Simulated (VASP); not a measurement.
Crystal: AlN.

```
Al N
1.0
     3.25000    0.00000    0.00000
    -1.62500    2.81458    0.00000
     0.00000    0.00000    4.82611
Al N
2 2
Direct
  0.33333 0.66667 0.99171
  0.66667 0.33333 0.49171
  0.33333 0.66667 0.38829
  0.66667 0.33333 0.88829
```

Base run:

```yaml
Program: VASP 6.6.1
Functional: r2SCAN
Potentials_or_basis: VASP PAW PBE potentials, release 64 (Al, N)
Cutoff: 660 eV
k_mesh: 6 × 6 × 4
Occupations: gaussian, width 0.01 eV
Spin: no spin polarisation
```

Its results: band gap on the k mesh 3.94 eV; pressure -12.6 GPa; largest force 0.063 eV/Å.

Problem. The run is repeated on the same cell with these changes: functional from r2SCAN to PBE; cutoff from 660 eV to 600 eV. What comes out?

Solution. Band gap on the k mesh 3.32 eV; pressure -8.0 GPa; largest force 0.005 eV/Å.

Caveats: the stress differs along the axes, from -19 to -1 GPa (at least some runs); the PAW data sets were made with another functional, which shifts forces and pressure a little (at least some runs); the stress differs along the axes, from -14 to 3 GPa (at least some runs).

Wall time of the runs with 4 atoms in the input: PBE single point, 15 s; r2SCAN single point, 64 s. They ran on one MPI rank of Intel Xeon Platinum 8259CL (Skylake/Cascade Lake). Launch command: `mpirun -np 1 vasp_std > vasp.out`. This isn't a like-for-like benchmark. The hosts were shared with other jobs, which can slow a run.
